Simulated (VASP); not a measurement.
Set up this calculation in VASP 6.6.1, as the native input.

```
Task                   : single point
Functional             : PBE
Potentials or basis    : VASP PAW PBE potentials, release 64 (Ba_sv, Sr_sv, S)
Cutoff                 : 500 eV
k mesh                 : 6 × 6 × 2
Occupations            : gaussian, width 0.1 eV
Spin                   : no spin polarisation
Dipole correction      : no
Further INCAR settings : ALGO = Normal; EDIFF = 1e-06; NBANDS = 33
```

The structure of BaSr2S3 lies in POSCAR:

```
BaSr2S3
1.0
    4.7168208792      0.0000000000      0.0000000000
   -2.3584104396      4.0848867065      0.0000000000
    0.0000000000      0.0000000000      8.7485467169
Ba Sr S
1 2 3
Direct
    0.0000000000      0.0000000000      0.8210799493
    0.6666666667      0.3333333333      0.4752980162
    0.3333333333      0.6666666667      0.1646690563
    0.0000000000      0.0000000000      0.3120498958
    0.6666666667      0.3333333333      0.9962682951
    0.3333333333      0.6666666667      0.6270247873
```

The cell was generated, and may not be a known phase.

These files were run (other wordings do the same):

INCAR

```
SYSTEM = BaSr2S3
  PREC = Accurate
  ENCUT = 500
  EDIFF = 1E-6
  ISMEAR = 0
  SIGMA = 0.1
  LREAL = .False.
  LASPH = .True.
  NELM = 120
  ALGO = Normal
  ISIF = 2
  LWAVE = .False.
  LCHARG = .True.
  GGA = PE
  LELF = .True.
  LVHAR = .True.
  NBANDS = 33
  GGA_COMPAT = .False.
```

KPOINTS

```
regular mesh
0
Gamma
  6 6 2
  0 0 0
```

Potentials or basis: VASP PAW PBE potentials, release 64 (Ba_sv, Sr_sv, S).

The run is started by

```console
$ cat potpaw_PBE.64/Ba_sv/POTCAR potpaw_PBE.64/Sr_sv/POTCAR potpaw_PBE.64/S/POTCAR > POTCAR
$ mpirun -np 1 vasp_std > vasp.out
```

It gave:

```yaml
Pressure: 1.2 GPa
Largest_force: 0.134 eV/Å
Band_gap_on_the_k_mesh: 1.79 eV (least direct gap 2.13 eV)
```

Caveat: the stress differs along the axes, from -1 to 5 GPa; spin-orbit coupling is left out, which moves the levels of the heavy elements.

Wall time 88 s on 1 thread of Intel(R) Xeon(R) Processor (Emerald Rapids), on a shared host, peak memory 0.31 GiB.
